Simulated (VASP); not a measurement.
Input of a VASP 6.6.1 run:

The input POSCAR:

```
MgO
1.0
    3.2882172536      0.0000000000      0.0000000000
   -1.6441086268      2.8476796748      0.0000000000
    0.0000000000      0.0000000000      5.0343661375
Mg O
2 2
Direct
    0.3333333333      0.6666666667     -0.0098385294
    0.6666666667      0.3333333333      0.4901614706
    0.3333333333      0.6666666667      0.3848385294
    0.6666666667      0.3333333333      0.8848385294
```

INCAR.step1

```
SYSTEM = MgO
ALGO = Normal ; EDIFF = 1E-5
ENCUT = 660 ; GGA = PE
GGA_COMPAT = .False. ; ISMEAR = 0
LASPH = .True. ; LCHARG = .False.
LREAL = .False. ; LWAVE = .True.
NBANDS = 16 ; NELM = 120
PREC = Accurate ; SIGMA = 0.01
```

The input INCAR.step2:

```
SYSTEM = MgO
ALGO = Normal ; EDIFF = 1E-6
ENCUT = 660 ; GGA_COMPAT = .False.
ISIF = 2 ; ISMEAR = 0
ISTART = 1 ; LASPH = .True.
LCHARG = .False. ; LMIXTAU = .True.
LREAL = .False. ; LWAVE = .False.
METAGGA = R2SCAN ; NBANDS = 16
NELM = 120 ; PREC = Accurate
SIGMA = 0.01
```

File KPOINTS:

```
k-points
0
Gamma
  6 6 4
  0 0 0
```

Potentials or basis: VASP PAW PBE potentials, release 64 (Mg, O).

Command:

```console
$ cat potpaw_PBE.64/Mg/POTCAR potpaw_PBE.64/O/POTCAR > POTCAR
$ cp INCAR.step1 INCAR
$ mpirun -np 1 vasp_std > vasp.out
$ cp INCAR.step2 INCAR
$ mpirun -np 1 vasp_std > vasp.out
```

Problem. What does it give for the pressure?

Solution. -0.8 GPa.

Problem. Estimate the band gap on the k mesh.

Solution. 4.21 eV.

Problem. What does it give for the largest force?

Solution. 0.003 eV/Å.

Forces in eV/Å, atoms in the order of the input:
```
Mg   0.000  0.000  0.003
Mg   0.000  0.000  0.003
O    0.000  0.000 -0.003
O    0.000  0.000 -0.003
```

Caveat: the structure was generated, so it needn't be the stable form of MgO; the PAW data sets were made with another functional, which shifts forces and pressure a little.

Timing: the r2SCAN single point behind this (4 atoms in its input) took 59 s of wall time on one MPI rank of Intel Xeon 8259CL. The host was shared with other jobs, which can slow a run.
